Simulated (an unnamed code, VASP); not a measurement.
## Two plane-wave programs on ScAs

INCAR

```
SYSTEM = ScAs
ALGO = Normal
DIPOL = 0.5 0.5 0.333
EDIFF = 1E-6
ENCUT = 400
GGA = CA
GGA_COMPAT = .False.
IDIPOL = 3
ISIF = 2
ISMEAR = 0
LASPH = .True.
LCHARG = .False.
LDIPOL = .True.
LREAL = .False.
LWAVE = .False.
NBANDS = 15
NELM = 120
NELMDL = -8
PREC = Accurate
SIGMA = 0.01
```

Contents of KPOINTS:

```
k-points
0
Gamma
  6 6 1
  0 0 0
```

POSCAR

```
ScAs
1.0
    4.4167223345      0.0000000000      0.0000000000
   -2.2083611672      3.8249937431      0.0000000000
    0.0000000000      0.0000000000     24.6000000000
Sc As
1 1
Direct
    0.3333333333      0.6666666667      0.3333065688
    0.6666666667      0.3333333333      0.3333600979
```

Input for the unnamed code:

```yaml
crystal:
  lattice:
    - [4.4167223345, 0.0, 0.0]
    - [-2.2083611672, 3.8249937431, 0.0]
    - [0.0, 0.0, 24.6]
  atoms:
    - { symbol: Sc, position: [0.3333333333, 0.6666666667, 0.3333065688] }
    - { symbol: As, position: [0.6666666667, 0.3333333333, 0.3333600979] }
  periodic: [true, true, false]
kpoints:
  mp_grid: { grid: [6, 6, 1] }
  band_path:
    path:
      - [0.0, 0.0, 0.0]
      - [0.5, 0.0, 0.0]
      - [0.3333333333, 0.3333333333, 0.0]
      - [0.0, 0.5, 0.0]
    npoints: 1
hamiltonian:
  xc: lda
scf:
  occupations: { method: fixed }
  n_extra_bands: 4
output:
  forces: true
  stress: true
  eigenvalues: true
```

Alike in both runs: task single point; functional LDA; k mesh 6 × 6 × 1; no spin polarisation.

|  | VASP | unnamed code |
| --- | --- | --- |
| version | VASP 6.6.1 | unnamed code |
| potentials or method | VASP PAW LDA potentials, release 64 (Sc_sv, As) | plane waves, PAW |
| plane-wave cutoff (eV) | 400 | 420 |
| occupations | gaussian, width 0.01 eV | fixed |
| valence electrons in the cell | 16 | 26 |

```tsv
	VASP	unnamed code	unnamed code less VASP
gap on the k mesh at the Fermi level (eV)	1.70	1.71	+0.014
```

LDA's correlation is that of Perdew and Zunger in VASP and of Perdew and Wang (1992) in the unnamed code. VASP's potentials hold 16 valence electrons a cell and the unnamed code's 26, so a difference there can come from the potentials and not from the codes.

How long it took:

|  | unnamed code | VASP |
| --- | --- | --- |
| wall time | 2.7 s | not given |
| run on | 2 threads | 1 core |
| processor | AMD EPYC 7R13 (Zen 3) | Intel Xeon (Emerald Rapids) |
| launch command | `dft run input.yaml --threads 2 --pin off --max-ram 20275MiB --backend cpu --events-out ev --progress --plain --runs-dir out` | `mpirun -np 1 vasp_std > vasp.out` |

Each time is that of a single run on a shared host, so it is rough. A time includes anything else that the run computed. The unnamed code was a development build. These times show the scale of the cost.
